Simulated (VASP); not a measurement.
Crystal: CuO.

```xyz
2
Lattice="2.5526 0.0000 0.0000 0.0000 2.5526 0.0000 0.0000 0.0000 2.5526" Properties=species:S:1:pos:R:3 pbc="T T T"
Cu    0.0000    0.0000    0.0000
O     1.2763    1.2763    1.2763
```

Base run:

| Item | Value |
| --- | --- |
| Program | VASP 6.6.1 |
| Functional | PBEsol |
| Potentials or basis | VASP PAW PBE potentials, release 64 (Cu, O) |
| Cutoff | 600 eV |
| k mesh | 7 × 7 × 7 |
| Occupations | gaussian, width 0.05 eV |
| Spin | no spin polarisation |
| Hubbard terms | Cu d U = 4.0 eV |

Its results: band gap on the k mesh zero (an odd number of electrons rules out a gap without spin polarisation); pressure 4.7 GPa.

The run is repeated on the same cell with these changes: spin from no spin polarisation to collinear spin, ferromagnetic start; further incar settings from ALGO = Normal; EDIFF = 1e-06; NBANDS = 16 to ALGO = Normal; EDIFF = 1e-06; NBANDS = 20. What comes out?

Band gap on the k mesh zero (filled and empty bands overlap); pressure 7.7 GPa; net moment 1.00 μB per cell; site moments Cu +0.41; O +0.55 μB.

Caveats: the cell stands under pressure; the PAW data sets were made with another functional, which shifts forces and pressure a little; an odd number of electrons without spin polarisation forces a metal (at least some runs); a magnetic or distorted state may lie lower (at least some runs); U without spin polarisation on a metal has little footing (at least some runs); a cell with one magnetic atom can't hold antiferromagnetic order, which such compounds often take (at least some runs).

Of two timed runs behind this (PBEsol+U single point; inputs of 2 atoms), the shorter took 5.5 s of wall time and the longer 16 s, on one MPI rank of Intel Xeon 8481C. Launch command: `mpirun -np 1 vasp_std > vasp.out`. The hosts were shared, so the times are rough.
